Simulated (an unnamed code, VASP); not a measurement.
## Two plane-wave programs on CaMn2Bi2

The input INCAR:

```
SYSTEM = CaMn2Bi2
PREC = Accurate
ENCUT = 520
EDIFF = 1E-6
ISMEAR = 0
SIGMA = 0.05
LREAL = .False.
LASPH = .True.
NELM = 150
ALGO = Normal
ISIF = 2
LWAVE = .False.
LCHARG = .False.
ISPIN = 2
MAGMOM = 0 3.5 -3.5 0 0
LORBIT = 11
LMAXMIX = 4
NBANDS = 45
KPAR = 4
```

The input KPOINTS:

```
regular mesh
0
Gamma
  12 12 6
  0 0 0
```

The input POSCAR:

```
CaMn2Bi2
1.0
    4.1964178034      0.0000000000      0.0000000000
   -2.0982089017      3.6342044226      0.0000000000
    0.0000000000      0.0000000000      7.7602755270
Ca Mn Bi
1 2 2
Direct
    0.0000000000      0.0000000000      0.0000000000
    0.6666666667      0.3333333333      0.5991374277
    0.3333333333      0.6666666667      0.4008625723
    0.6666666667      0.3333333333      0.2573867333
    0.3333333333      0.6666666667      0.7426132667
```

Input for the unnamed code:

```yaml
crystal:
  lattice:
    - [4.1964178034, 0.0, 0.0]
    - [-2.0982089017, 3.6342044226, 0.0]
    - [0.0, 0.0, 7.760275527]
  atoms:
    - { symbol: Ca, position: [0.0, 0.0, 0.0] }
    - { symbol: Mn, position: [0.6666666667, 0.3333333333, 0.5991374277], spin: 3.5 }
    - { symbol: Mn, position: [0.3333333333, 0.6666666667, 0.4008625723], spin: -3.5 }
    - { symbol: Bi, position: [0.6666666667, 0.3333333333, 0.2573867333] }
    - { symbol: Bi, position: [0.3333333333, 0.6666666667, 0.7426132667] }
basis:
  ecutwfc: 420
  ecutrho_ratio: 4
kpoints:
  mp_grid: { grid: [12, 12, 6] }
hamiltonian:
  xc: lda
scf:
  occupations: { method: gaussian, width: 0.05 }
  lower_state_search: "off"
output:
  forces: true
  stress: true
  eigenvalues: true
  populations: true
magnetization:
  spin_polarized: true
```

Alike in both runs: task single point; functional LDA; k mesh 12 × 12 × 6; occupations gaussian, width 0.05 eV; collinear spin.

```csv
,VASP,unnamed code
version,VASP 6.6.1,unnamed code
potentials or method,"VASP PAW LDA potentials, release 64 (Ca_sv, Mn_pv, Bi_d)","scalar-relativistic, plane waves, PAW"
plane-wave cutoff (eV),520,420
valence electrons in the cell,66,70
```

|  | VASP | unnamed code | unnamed code less VASP |
| --- | --- | --- | --- |
| gap on the k mesh at the Fermi level (eV) | none | none | - |
| pressure (GPa) | 1.3 | 1.7 | +0.40 |
| traceless stress, the component that is largest in VASP (GPa) | -3.08 | -3.10 | -0.023 |
| rms of the force components (eV/Å) | 0.237 | 0.220 | -0.0171 |
| net moment per atom (μB) | 0.00 | 0.00 | 0.000 |
| size of the moment on the site where the two differ most (μB) | 3.29 | 3.36 | +0.067 |

LDA's correlation is that of Perdew and Zunger in VASP and of Perdew and Wang (1992) in the unnamed code. Site moments also hang on the region over which each program counts them. Atom by atom the forces differ by 0.036 eV/Å (rms over components). A gap of «none» marks a metal or a gap that the smearing closes. VASP's potentials hold 66 valence electrons a cell and the unnamed code's 70, so a difference there can come from the potentials and not from the codes.

Spin-orbit coupling is off throughout.

Time and hardware:

|  | unnamed code | VASP |
| --- | --- | --- |
| wall time | 81 s | not given |
| run on | 4 threads | 4 cores (one MPI rank each) |
| processor | Intel Xeon at 2.5 GHz (Skylake/Cascade Lake) | Intel Xeon 6975P-C (Granite Rapids) |
| launch command | `dft run input.yaml --threads 4 --pin off --max-ram 10240MiB --backend cpu --events-out ev --progress --plain --runs-dir out` | `mpirun -np 4 vasp_std > vasp.out` |

Each run was timed once on a host shared with other jobs, which can slow it. A time includes anything else that the run computed. The unnamed code was a development build.
